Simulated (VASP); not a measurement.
Set up this calculation in VASP 6.6.1, as the native input.

- Task: single point
- Functional: PBEsol
- Potentials or basis: VASP PAW PBE potentials, release 64 (Pa, S)
- Cutoff: 500 eV
- k mesh: 10 × 10 × 10
- Occupations: gaussian, width 0.05 eV
- Spin: collinear spin
- Starting moments: [0.05, 0.0] μB
- Dipole correction: no
- Further INCAR settings: ALGO = Normal; EDIFF = 1e-06; NBANDS = 20

The structure of PaS lies in POSCAR:

```
PaS
1.0
    0.0000000000      2.6845378580      2.6845378580
    2.6845378580      0.0000000000      2.6845378580
    2.6845378580      2.6845378580      0.0000000000
Pa S
1 1
Direct
    0.5000000000      0.5000000000      0.5000000000
    0.0000000000      0.0000000000      0.0000000000
```

These files were run (other wordings do the same):

INCAR

```
SYSTEM = PaS
PREC = Accurate
ENCUT = 500
EDIFF = 1E-6
ISMEAR = 0
SIGMA = 0.05
LREAL = .FALSE.
LASPH = .TRUE.
NELM = 200
ALGO = Normal
ISIF = 2
LWAVE = .FALSE.
LCHARG = .FALSE.
ISPIN = 2
MAGMOM = 0.05 0
LORBIT = 11
LMAXMIX = 6
GGA = PS
NBANDS = 20
GGA_COMPAT = .FALSE.
```

KPOINTS

```
Automatic mesh
0
G
  10 10 10
  0 0 0
```

Potentials or basis: VASP PAW PBE potentials, release 64 (Pa, S).

Launch:

```bash
$ cat potpaw_PBE.64/Pa/POTCAR potpaw_PBE.64/S/POTCAR > POTCAR
$ mpirun -np 1 vasp_std > vasp.out
```

It gave:

```
Pressure                                              : 6.7 GPa
Net moment                                            : 0.00 μB per cell
Valence electrons inside the program's atomic spheres : Pa 10.92; S 3.77
```

Caveat: the cell stands under pressure; the PAW data sets were made with another functional, which shifts forces and pressure a little.

Run time: 120 s on 1 thread of Intel Xeon 8259CL, on a shared host, peak memory 0.22 GiB.
